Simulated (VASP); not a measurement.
Write the native input for VASP 6.6.1 that does the following.

| Property | Result |
| --- | --- |
| Task | relaxation of cell and atoms |
| Functional | r2SCAN |
| Potentials or basis | VASP PAW PBE potentials, release 64 (Hf_pv, Si) |
| Cutoff | 600 eV |
| k mesh | 12 × 12 × 16 |
| Occupations | gaussian, width 0.1 eV |
| Spin | no spin polarisation |
| Dipole correction | no |
| Further INCAR settings | ALGO = Normal; EDIFF = 1e-07; IBRION = 2; EDIFFG = -0.01; NSW = 100; ISIF = 3 |

Crystal: Hf2Si.

```
Hf Si
1.0
     4.73781    0.00000    0.00000
    -2.36890    4.10306    0.00000
     0.00000    0.00000    2.82003
Hf Si
2 1
Direct
  0.33333 0.66667 0.50000
  0.66667 0.33333 0.50000
  0.00000 0.00000 0.00000
```

The input as run:

POSCAR

```
Hf2Si
1.0
    4.7378068667      0.0000000000      0.0000000000
   -2.3689034333      4.1030611048      0.0000000000
    0.0000000000      0.0000000000      2.8200254958
Hf Si
2 1
Direct
    0.3333333333      0.6666666667      0.5000000000
    0.6666666667      0.3333333333      0.5000000000
    0.0000000000      0.0000000000      0.0000000000
```

INCAR.step1

```
SYSTEM = Hf2Si
PREC = Accurate ; ENCUT = 600
ISMEAR = 0 ; SIGMA = 0.1
LREAL = .False. ; LASPH = .True.
NELM = 80 ; GGA = PE
ALGO = Normal ; EDIFF = 1E-4
LWAVE = .True. ; LCHARG = .False.
```

INCAR.step2

```
SYSTEM = Hf2Si
PREC = Accurate ; ENCUT = 600
EDIFF = 1E-7 ; ISMEAR = 0
SIGMA = 0.1 ; LREAL = .False.
LASPH = .True. ; NELM = 80
ALGO = Normal ; ISIF = 3
LWAVE = .False. ; LCHARG = .False.
METAGGA = R2SCAN ; LMIXTAU = .True.
IBRION = 2 ; NSW = 100
EDIFFG = -0.01 ; ISTART = 1
```

KPOINTS

```
regular mesh
0
Gamma
  12 12 16
  0 0 0
```

Potentials or basis: VASP PAW PBE potentials, release 64 (Hf_pv, Si).

Launch:

```console
$ cat potpaw_PBE.64/Hf_pv/POTCAR potpaw_PBE.64/Si/POTCAR > POTCAR
$ cp INCAR.step1 INCAR
$ mpirun -np 1 vasp_std > vasp.out
$ cp INCAR.step2 INCAR
$ mpirun -np 1 vasp_std > vasp.out
```

It gave:

* Relaxed volume: 18.23 Å³/atom
* Relaxed cell: a = 4.732 Å, b = 4.732 Å, c = 2.822 Å, α = 90.00°, β = 90.00°, γ = 120.00°
* Space group after relaxing (to 0.1 Å): P6/mmm (No. 191)
* Energy gained by relaxing: 0.0 meV/atom
* Ionic steps: 7
* Pressure after relaxing: 0.0 GPa
* Band gap on the k mesh: zero (bands 12 and 13 overlap by 0.98 eV)

Caveat: the PAW data sets were made with another functional, which shifts forces and pressure a little; spin-orbit coupling is left out, which moves the levels of the heavy elements.

It took 53 min on 1 thread of Oxide Virtual Turin-like Processor, on a shared host, peak memory 0.32 GiB.
